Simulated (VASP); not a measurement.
Write the native input for VASP 6.6.1 that does the following.

```
Task                   : single point
Functional             : PBE
Potentials or basis    : VASP PAW PBE potentials, release 64 (As, Sb)
Cutoff                 : 400 eV
k mesh                 : 12 × 12 × 1
Occupations            : gaussian, width 0.01 eV
Spin                   : no spin polarisation
Dipole correction      : yes
Further INCAR settings : ALGO = Normal; EDIFF = 1e-06; NBANDS = 12; NELMDL = -8
```

The structure of SbAs lies in POSCAR:

```
SbAs
1.0
    3.8384354829      0.0000000000      0.0000000000
   -1.9192177414      3.3241826390      0.0000000000
    0.0000000000      0.0000000000     26.6225873840
As Sb
1 1
Direct
    0.3333333333      0.6666666667      0.3178561302
    0.6666666667      0.3333333333      0.3737105243
```

The input as run:

INCAR

```
ALGO = Normal
DIPOL = 0.5 0.5 0.346
EDIFF = 1E-6
ENCUT = 400
GGA = PE
GGA_COMPAT = False
IDIPOL = 3
ISIF = 2
ISMEAR = 0
LASPH = True
LCHARG = False
LDIPOL = True
LREAL = False
LWAVE = False
NBANDS = 12
NELM = 120
NELMDL = -8
PREC = Accurate
SIGMA = 0.01
```

KPOINTS

```
k-points
0
Gamma
  12 12 1
```

Potentials or basis: VASP PAW PBE potentials, release 64 (As, Sb).

Launch:

```console
$ cat potpaw_PBE.64/As/POTCAR potpaw_PBE.64/Sb/POTCAR > POTCAR
$ mpirun -np 1 vasp_std > vasp.out
```

It gave:

```yaml
Largest_force: 0.421 eV/Å
Band_gap_on_the_k_mesh: 1.55 eV (least direct gap 1.80 eV)
```

Caveat: spin-orbit coupling is left out, which moves the levels of the heavy elements.

Wall time 93 s on 1 thread of Intel(R) Xeon(R) Processor (Emerald Rapids) (shared host), peak memory 0.39 GiB.
